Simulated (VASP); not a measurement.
As, 4 atoms in the cell. The structure is cubic, space group I4_132 (No. 214). Conventional cell: a = 6.462 Å, b = 6.462 Å, c = 6.462 Å, α = 90.00°, β = 90.00°, γ = 90.00°. Within 3.0 Å of As (site symmetry 32) lie 3 As at 2.28 Å. The cell was generated, and may not be a known phase.

- Program: VASP 6.6.1
- Task: single point
- Functional: PBE
- Potentials or basis: VASP PAW PBE potentials, release 64 (As)
- Cutoff: 500 eV
- k mesh: 4 × 4 × 4
- Occupations: gaussian, width 0.1 eV
- Spin: no spin polarisation
- Dipole correction: no
- Further INCAR settings: ALGO = Normal; EDIFF = 1e-06; NBANDS = 18

Potentials or basis: VASP PAW PBE potentials, release 64 (As).

The run is started by

```bash
$ cat potpaw_PBE.64/As/POTCAR > POTCAR
$ mpirun -np 1 vasp_std > vasp.out
```

Hardware: 1 thread of Intel Xeon 8481C (shared host).

Q: How long does it take, and how much memory?

A: It took 28 s on 1 thread of Intel Xeon 8481C, on a shared host, peak memory 0.23 GiB. Counts: scf iterations 13, k points 8.
